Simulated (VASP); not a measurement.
TaAl14N16 (a cell with a defect), 31 atoms in the cell. The cell holds a defect, 31 atoms: a = 6.260 Å, b = 6.260 Å, c = 10.035 Å, α = 90.00°, β = 90.00°, γ = 120.00°. 

| Quantity | Value |
| --- | --- |
| Program | VASP 6.6.1 |
| Task | single point |
| Functional | LDA |
| Potentials or basis | VASP PAW LDA potentials, release 64 (Ta_pv, N, Al) |
| Cutoff | 520 eV |
| k mesh | 1 × 1 × 1, shifted |
| Occupations | fermi-dirac, width 0.01 eV |
| Spin | no spin polarisation |
| Dipole correction | no |
| Charge | -1 |
| Further INCAR settings | LREAL = Auto; ALGO = Normal; EDIFF = 1e-06; NBANDS = 88; NELECT = 134.0 |

Potentials or basis: VASP PAW LDA potentials, release 64 (Ta_pv, N, Al).

Launch:

```console
$ cat potpaw_LDA.64/Ta_pv/POTCAR potpaw_LDA.64/N/POTCAR potpaw_LDA.64/Al/POTCAR > POTCAR
$ mpirun -np 1 vasp_std > vasp.out
```

Hardware: 1 thread of Intel(R) Xeon(R) Processor (Emerald Rapids) (shared host).

Problem. How long does it take, and how much memory?

Solution. It took 6.7 min on 1 thread of Intel(R) Xeon(R) Processor (Emerald Rapids), on a shared host, peak memory 0.4 GiB. Counts: scf iterations 17, k points 6.
